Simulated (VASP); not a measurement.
# H6C2SO (P2_1/c) in VASP: notebook

H6C2SO is run at these levels: PBE+D3(BJ); tasks: single point.

All numbers are computed with VASP 6.6.1; they aren't measurements. Logs are shortened: lines on timing, memory, paths and dates and some standing lists are left out, and cuts for length are marked.

### Step 1. The cell of the first run

Symmetry: P2_1/c, No. 14, monoclinic system. The conventional cell has a = 5.239 Å, b = 6.758 Å, c = 11.270 Å, α = 90.00°, β = 94.81°, γ = 90.00°. Within 1.5 Å of H (site symmetry 1) lie 1 C at 1.08 Å. Within 1.4 Å of H (site symmetry 1) lie 1 C at 1.08 Å. H (site symmetry 1) has 1 C at 1.08 Å within 1.4 Å. Within 1.5 Å of H (site symmetry 1) lie 1 C at 1.09 Å. Within 1.5 Å of H (site symmetry 1) lie 1 C at 1.09 Å. Within 1.4 Å of H (site symmetry 1) lie 1 C at 1.07 Å. C (site symmetry 1) has 3 H at 1.08 Å within 1.4 Å. Within 1.4 Å of C (site symmetry 1) lie 3 H at 1.07 to 1.09 Å.

### Step 2. Single point, PBE+D3(BJ)

The input, INCAR:

```
ALGO     = Normal         # electronic algorithm
EDIFF    = 1E-6           # SCF threshold, eV
ENCUT    = 520            # plane-wave cutoff, eV
GGA      = PE             # functional
ISIF     = 2              # what is computed and relaxed
ISMEAR   = 0              # smearing method
IVDW     = 12             # dispersion correction
LASPH    = T              # aspherical terms in the spheres
LCHARG   = F              # write CHGCAR
LREAL    = Auto         
LWAVE    = F              # write WAVECAR
NBANDS   = 78             # bands
NELM     = 60             # most SCF steps
PREC     = Accurate       # precision mode
SIGMA    = 0.1            # smearing width, eV
```

The input, KPOINTS:

```
k-points
0
Gamma
  4 4 2
```

The input, POSCAR:

```
H6C2SO
1.0
    5.2390000000      0.0000000000      0.0000000000
    0.0000000000      6.7581000000      0.0000000000
   -0.9440546287      0.0000000000     11.2299886473
H C S O
24 8 4 4
Direct
    0.2376000000      0.9262800000      0.0355400000
    0.7624000000      0.4262800000      0.4644600000
    0.7624000000      0.0737200000      0.9644600000
    0.2376000000      0.5737200000      0.5355400000
    0.2558000000      0.8105200000      0.1779600000
    0.7442000000      0.3105200000      0.3220400000
    0.7442000000      0.1894800000      0.8220400000
    0.2558000000      0.6894800000      0.6779600000
    0.5219000000      0.9532800000      0.1362400000
    0.4781000000      0.4532800000      0.3637600000
    0.4781000000      0.0467200000      0.8637600000
    0.5219000000      0.5467200000      0.6362400000
    0.2133000000      0.2925500000      0.0022800000
    0.7867000000      0.7925500000      0.4977200000
    0.7867000000      0.7074500000      0.9977200000
    0.2133000000      0.2074500000      0.5022800000
    0.2175000000      0.4697600000      0.1215400000
    0.7825000000      0.9697600000      0.3784600000
    0.7825000000      0.5302400000      0.8784600000
    0.2175000000      0.0302400000      0.6215400000
    0.4992000000      0.3258300000      0.0998900000
    0.5008000000      0.8258300000      0.4001100000
    0.5008000000      0.6741700000      0.9001100000
    0.4992000000      0.1741700000      0.5998900000
    0.3174000000      0.9336300000      0.1269500000
    0.6826000000      0.4336300000      0.3730500000
    0.6826000000      0.0663700000      0.8730500000
    0.3174000000      0.5663700000      0.6269500000
    0.2937000000      0.3290500000      0.0917500000
    0.7063000000      0.8290500000      0.4082500000
    0.7063000000      0.6709500000      0.9082500000
    0.2937000000      0.1709500000      0.5917500000
    0.1799000000      0.1534000000      0.1936000000
    0.8201000000      0.6534000000      0.3064000000
    0.8201000000      0.8466000000      0.8064000000
    0.1799000000      0.3466000000      0.6936000000
    0.8964000000      0.1331000000      0.1675700000
    0.1036000000      0.6331000000      0.3324300000
    0.1036000000      0.8669000000      0.8324300000
    0.8964000000      0.3669000000      0.6675700000
```

Potentials or basis: VASP PAW PBE potentials, release 64 (H, C, S, O).

On the command line:

```bash
cat potpaw_PBE.64/H/POTCAR potpaw_PBE.64/C/POTCAR potpaw_PBE.64/S/POTCAR potpaw_PBE.64/O/POTCAR > POTCAR
mpirun -np 1 vasp_std > vasp.out
```

OUTCAR:

```text
EDIFF = 1E-6
   ENCUT = 520
   GGA = PE
   ISIF = 2
   ISMEAR = 0
   IVDW = 12
   LASPH = T
   LREAL = Auto
   NELM = 60
   PREC = Accurate
 IVDW          = 12

 ion  position               nearest neighbor table
   1  0.238  0.926  0.036-  25 1.08
   2  0.762  0.426  0.464-  26 1.08
   3  0.762  0.074  0.964-  27 1.08
   4  0.238  0.574  0.536-  28 1.08
   5  0.256  0.811  0.178-  25 1.08
   6  0.744  0.311  0.322-  26 1.08
[... 16 lines left out ...]
  23  0.501  0.674  0.900-  31 1.07
  24  0.499  0.174  0.600-  32 1.07
  25  0.317  0.934  0.127-   9 1.08   5 1.08   1 1.08  33 1.84
  26  0.683  0.434  0.373-  10 1.08   6 1.08   2 1.08  34 1.84
  27  0.683  0.066  0.873-  11 1.08   7 1.08   3 1.08  35 1.84
  28  0.317  0.566  0.627-  12 1.08   8 1.08   4 1.08  36 1.84
  29  0.294  0.329  0.092-  21 1.07  13 1.09  17 1.09  33 1.79
  30  0.706  0.829  0.408-  22 1.07  14 1.09  18 1.09  34 1.79
  31  0.706  0.671  0.908-  23 1.07  15 1.09  19 1.09  35 1.79
  32  0.294  0.171  0.592-  24 1.07  16 1.09  20 1.09  36 1.79
  33  0.180  0.153  0.194-  37 1.50  29 1.79  25 1.84
  34  0.820  0.653  0.306-  38 1.50  30 1.79  26 1.84
  35  0.820  0.847  0.806-  39 1.50  31 1.79  27 1.84
  36  0.180  0.347  0.694-  40 1.50  32 1.79  28 1.84
  37  0.896  0.133  0.168-  33 1.50
  38  0.104  0.633  0.332-  34 1.50
  39  0.104  0.867  0.832-  35 1.50
  40  0.896  0.367  0.668-  36 1.50

  LATTYP: Found a simple monoclinic cell.
 ALAT       =     5.2390000000
 B/A-ratio  =     1.2899599160
 C/A-ratio  =     2.1510975377
 COS(beta)  =    -0.0837700210

  Lattice vectors:

 A1 = (   5.2390000000,   0.0000000000,   0.0000000000)
 A2 = (   0.0000000000,   6.7581000000,   0.0000000000)
 A3 = (  -0.9440546287,   0.0000000000,  11.2299886473)

Analysis of symmetry for initial positions (statically):
=====================================================================
 Subroutine PRICEL returns:
 Original cell was already a primitive cell.

 Routine SETGRP: Setting up the symmetry group for a
 simple monoclinic supercell.

 Subroutine GETGRP returns: Found  4 space group operations
 (whereof  2 operations were pure point group operations)
 out of a pool of  4 trial point group operations.

The static configuration has the point symmetry S_2 .
 The point group associated with its full space group is C_2h.

Analysis of symmetry for dynamics (positions and initial velocities):
=====================================================================
 Subroutine PRICEL returns:
 Original cell was already a primitive cell.

 Routine SETGRP: Setting up the symmetry group for a
 simple monoclinic supercell.

 Subroutine GETGRP returns: Found  4 space group operations
 (whereof  2 operations were pure point group operations)
 out of a pool of  4 trial point group operations.

The dynamic configuration has the point symmetry S_2 .
 The point group associated with its full space group is C_2h.

 Subroutine INISYM returns: Found  4 space group operations
 (whereof  2 operations are pure point group operations),
 and found     1 'primitive' translations

----------------------------------------------------------------------------------------

                                     Primitive cell

  volume of cell :     397.6055

  direct lattice vectors                    reciprocal lattice vectors
     5.239000000  0.000000000  0.000000000     0.190876121  0.000000000  0.016046097
     0.000000000  6.758100000  0.000000000     0.000000000  0.147970583  0.000000000
    -0.944054629  0.000000000 11.229988647     0.000000000  0.000000000  0.089047285

  length of vectors
     5.239000000  6.758100000 11.269600000     0.191549396  0.147970583  0.089047285

  position of ions in fractional coordinates (direct lattice)
     0.237600000  0.926280000  0.035540000
     0.762400000  0.426280000  0.464460000
     0.762400000  0.073720000  0.964460000
     0.237600000  0.573720000  0.535540000
     0.255800000  0.810520000  0.177960000
     0.744200000  0.310520000  0.322040000
[... 32 lines left out ...]
     0.103600000  0.866900000  0.832430000
     0.896400000  0.366900000  0.667570000

  ion indices of the primitive-cell ions
   primitive index   ion index
                 1           1
                 2           2
                 3           3
                 4           4
                 5           5
                 6           6
[... 32 lines left out ...]
                39          39
                40          40

----------------------------------------------------------------------------------------

 KPOINTS: k-points

Automatic generation of k-mesh.
 Grid dimensions read from file:
 generate k-points for:    4    4    2

 Generating k-lattice:

  Cartesian coordinates                     Fractional coordinates (reciprocal lattice)
     0.047719030  0.000000000  0.004011524     0.250000000  0.000000000 -0.000000000
     0.000000000  0.036992646  0.000000000     0.000000000  0.250000000  0.000000000
     0.000000000  0.000000000  0.044523643     0.000000000  0.000000000  0.500000000

  Length of vectors
     0.047887349  0.036992646  0.044523643

  Shift w.r.t. Gamma in fractional coordinates (k-lattice)
     0.000000000  0.000000000  0.000000000

 Subroutine IBZKPT returns following result:
 ===========================================

 Found     18 irreducible k-points:

 Following reciprocal coordinates:
            Coordinates               Weight
  0.000000  0.000000  0.000000      1.000000
  0.250000  0.000000  0.000000      2.000000
  0.500000  0.000000  0.000000      1.000000
  0.000000  0.250000  0.000000      2.000000
  0.250000  0.250000  0.000000      4.000000
  0.500000  0.250000  0.000000      2.000000
[... 10 lines left out ...]
  0.250000  0.500000  0.500000      2.000000
  0.500000  0.500000  0.500000      1.000000
   k-points           NKPTS =     18   k-points in BZ     NKDIM =     18   number of bands    NBANDS=     78
   number of dos      NEDOS =    301   number of ions     NIONS =     40
   total plane-waves  NPLWV = 168000
   dimension x,y,z NGX =    40 NGY =   50 NGZ =   84
   dimension x,y,z NGXF=    80 NGYF=  100 NGZF=  168
   ions per type =              24   8   4   4
   NGX,Y,Z   is equivalent  to a cutoff of  12.69, 12.30, 12.39 a.u.
   NGXF,Y,Z  is equivalent  to a cutoff of  25.39, 24.60, 24.78 a.u.
 SYSTEM =  unknown system
   PREC   = accura    normal or accurate (medium, high low for compatibility)
   ISTART =      0    job   : 0-new  1-cont  2-samecut
   ICHARG =      2    charge: 1-file 2-atom 10-const
   ISPIN  =      1    spin polarized calculation?
   LNONCOLLINEAR =      F non collinear calculations
   LSORBIT =      F    spin-orbit coupling
   LASPH  =      T    aspherical Exc in radial PAW
   ENCUT  =  520.0 eV  38.22 Ry    6.18 a.u.   9.74 12.57 20.95*2*pi/ulx,y,z
   NELM   =     60;   NELMIN=  2; NELMDL= -5     # of ELM steps
   EDIFF  = 0.1E-05   stopping-criterion for ELM
   LREAL  =      T    real-space projection
   EDIFFG = 0.1E-04   stopping-criterion for IOM
   NSW    =      0    number of steps for IOM
   IBRION =     -1    ionic relax: 0-MD 1-quasi-New 2-CG
   NFREE  =      0    steps in history (QN), initial steepest desc. (CG)
   ISIF   =      2    stress and relaxation
   ISYM   =      2    0-nonsym 1-usesym 2-fastsym
   POTIM  = 0.5000    time-step for ionic-motion
   TEBEG  =    0.0;   TEEND  =   0.0 temperature during run
   PSTRESS=    0.0 pullay stress
   NELECT =     104.0000    total number of electrons
   NUPDOWN=      -1.0000    fix difference up-down
   EMIN   =  10.00;   EMAX   =-10.00  energy-range for DOS
   EFERMI =   0.00;   METHOD = LEGACY
   ISMEAR =     0;   SIGMA  =   0.10  broadening in eV -4-tet -1-fermi 0-gaus
   EFERMI_NEDOS =   21; number of points for ismear=-14 and -15
   IALGO  =     38    algorithm
   IMIX   =      4    mixing-type and parameters
     AMIX     =   0.40;   BMIX     =  1.00
     AMIX_MAG =   1.60;   BMIX_MAG =  1.00
  volume/ion in A,a.u.               =       9.94        67.08
  Fermi-wavevector in a.u.,A,eV,Ry     =   1.046972  1.978491 14.914038  1.096151
  Thomas-Fermi vector in A             =   2.181833
   LORBIT       =      0    0 simple, 1 ext, 2 COOP (PROOUT), +10 PAW based schemes
   GGA     = PE    functional components
   LHFCALC =     F    Hartree Fock is set to
   AEXX    =    0.0000 exact exchange contribution
   IVDW    =    12    specifies the selected vdW correction
   LEPSILON=     F    determine dielectric tensor
   LRPA    =     F    only Hartree local field effects (RPA)
 non-spin polarized calculation
 Gauss-broadening in eV      SIGMA  =   0.10
  energy-cutoff  :      520.00
  volume of cell :      397.61
 maximum number of plane-waves:     10746
 NGX is ok and might be reduce to    40
   NGX = 19   NGY = 25   NGZ = 41

 number of electron     103.9999998 magnetization

 Free energy of the ion-electron system (eV)
  ---------------------------------------------------
  ext. energy  EPLUGINS =         0.00000000
  ---------------------------------------------------
  free energy    TOTEN  =      -202.18961322 eV

  energy without entropy =     -202.18961322  energy(sigma->0) =     -202.18961322

 E-fermi :   0.1640     XC(G=0):  -7.7502

 val. band max:       -0.3375066130   @ k =   0.0000   0.0000   0.0000
 cond. band min:       3.9270667480   @ k =   0.0000   0.0000   0.0000
 fundamental gap:      4.2645733610
 Fermi energy:         0.1640450648

 k-point     1 :       0.0000    0.0000    0.0000
  band No.  band energies     occupation
      1     -20.6787      2.00000
      2     -20.6646      2.00000
      3     -20.6155      2.00000
      4     -20.6033      2.00000
      5     -14.6462      2.00000
      6     -14.6229      2.00000
[... 56 lines left out ...]
     63       6.0134      0.00000
     64       6.0712      0.00000

 k-point     2 :       0.2500    0.0000    0.0000
  band No.  band energies     occupation
      1     -20.6686      2.00000
      2     -20.6553      2.00000
      3     -20.6083      2.00000
      4     -20.5968      2.00000
      5     -14.7750      2.00000
      6     -14.7092      2.00000
[... 1061 lines left out ...]
     63       6.2427      0.00000
     64       6.2427      0.00000

 k-point    18 :       0.5000    0.5000    0.5000
  band No.  band energies     occupation
      1     -20.6294      2.00000
      2     -20.6294      2.00000
      3     -20.6183      2.00000
      4     -20.6183      2.00000
      5     -14.7542      2.00000
      6     -14.7542      2.00000
[... 56 lines left out ...]
     63       6.2706      0.00000
     64       6.2706      0.00000
 [bands above 64 left out]

------------------------ aborting loop because EDIFF is reached ----------------------------------------

 Edisp (eV)   -2.67257

 E8    (eV) :    -0.6845

  FORCE on cell =-STRESS in cart. coord.  units (eV):
  Direction    XX          YY          ZZ          XY          YZ          ZX
  --------------------------------------------------------------------------------------
  -------------------------------------------------------------------------------------
  Total      11.16777     2.15070     4.20096     0.00000     0.00000     2.15239
  in kB      45.00126     8.66639    16.92805     0.00000     0.00000     8.67319
  external pressure =       23.53 kB  Pullay stress =        0.00 kB

 VOLUME and BASIS-vectors are now :
 -----------------------------------------------------------------------------
  energy-cutoff  :      520.00
  volume of cell :      397.61
      direct lattice vectors                 reciprocal lattice vectors
     5.239000000  0.000000000  0.000000000     0.190876121  0.000000000  0.016046097
     0.000000000  6.758100000  0.000000000     0.000000000  0.147970583  0.000000000
    -0.944054629  0.000000000 11.229988647     0.000000000  0.000000000  0.089047285

 POSITION                                       TOTAL-FORCE (eV/Angst)
 -----------------------------------------------------------------------------------
      1.21123      6.25989      0.39911        -0.057925     -0.044208     -0.607899
      3.55574      2.88084      5.21588         0.057925     -0.044208      0.607899
      3.08371      0.49821     10.83087         0.057925      0.044208      0.607899
      0.73921      3.87726      6.01411        -0.057925      0.044208     -0.607899
      1.17213      5.47758      1.99849        -0.117405     -0.551599      0.409872
      3.59484      2.09853      3.61651         0.117405     -0.551599     -0.409872
[... 32 lines left out ...]
     -0.24310      5.85860      9.34818         0.958458     -0.129021      0.175991
      4.06602      2.47955      7.49680        -0.958458     -0.129021     -0.175991
 -----------------------------------------------------------------------------------
    total drift:                                0.000000      0.000000     -0.000000

  FREE ENERGIE OF THE ION-ELECTRON SYSTEM (eV)
  ---------------------------------------------------
  free  energy   TOTEN  =      -204.8621874869 eV

  energy  without entropy=     -204.8621874869  energy(sigma->0) =     -204.86218749
```

It took 12 min on 1 thread of Intel Xeon Platinum 8259CL at 2.50GHz (Skylake/Cascade Lake), shared host; peak memory 0.64 GiB.

Results:

```yaml
Free_energy: -204.8622 eV
Pressure: 2.4 GPa
Largest_force: 1.446 eV/Å
Band_gap_on_the_k_mesh: 4.26 eV
Dispersion_energy_per_atom: -0.067 eV
```

Forces in eV/Å, atoms in the order of the input:
```
H   -0.058 -0.044 -0.608
H    0.058 -0.044  0.608
H    0.058  0.044  0.608
H   -0.058  0.044 -0.608
H   -0.117 -0.552  0.410
H    0.117 -0.552 -0.410
H    0.117  0.552 -0.410
H   -0.117  0.552  0.410
H    0.708 -0.063 -0.014
H   -0.708 -0.063  0.014
H   -0.708  0.063  0.014
H    0.708  0.063 -0.014
H   -0.004 -0.037 -0.327
H    0.004 -0.037  0.327
H    0.004  0.037  0.327
H   -0.004  0.037 -0.327
H    0.176  0.208 -0.125
H   -0.176  0.208  0.125
H   -0.176 -0.208  0.125
H    0.176 -0.208 -0.125
H    0.811  0.046  0.063
H   -0.811  0.046 -0.063
H   -0.811 -0.046 -0.063
H    0.811 -0.046  0.063
C   -0.601  1.002  0.455
C    0.601  1.002 -0.455
C    0.601 -1.002 -0.455
C   -0.601 -1.002  0.455
C   -0.996  0.269  0.127
C    0.996  0.269 -0.127
C    0.996 -0.269 -0.127
C   -0.996 -0.269  0.127
S    1.057 -0.970  0.179
S   -1.057 -0.970 -0.179
S   -1.057  0.970 -0.179
S    1.057  0.970  0.179
O   -0.958  0.129 -0.176
O    0.958  0.129  0.176
O    0.958 -0.129  0.176
O   -0.958 -0.129 -0.176
```

Stress tensor (GPa, compression positive):
```
4.50 0.00 0.87
0.00 0.87 0.00
0.87 0.00 1.69
```

Levels at points of the mesh, in eV from the valence-band top:
```
           k point  band 50  band 51  band 52  band 53  band 54  band 55
(0.00, 0.00, 0.00)    -0.33    -0.07     0.00     4.26     4.81     4.87
(0.50, 0.00, 0.00)    -0.35    -0.20    -0.06     4.80     4.88     4.95
(0.00, 0.50, 0.00)    -0.43    -0.05    -0.05     4.64     4.64     4.93
(0.50, 0.50, 0.00)    -0.38    -0.08    -0.08     4.85     4.85     5.15
(0.00, 0.00, 0.50)    -0.51    -0.02    -0.02     4.48     4.48     5.23
(0.50, 0.00, 0.50)    -0.40    -0.12    -0.12     4.86     4.86     5.08
(0.00, 0.50, 0.50)    -0.43    -0.05    -0.05     4.71     4.71     4.93
(0.50, 0.50, 0.50)    -0.39    -0.08    -0.08     4.89     4.89     5.08
```

Caveat: forces of over 1 eV/Å act on the atoms, so gaps and moduli don't describe the material at rest. As with any semilocal functional, this PBE gap is likely too small.

(Continued in part 2 of 2.)
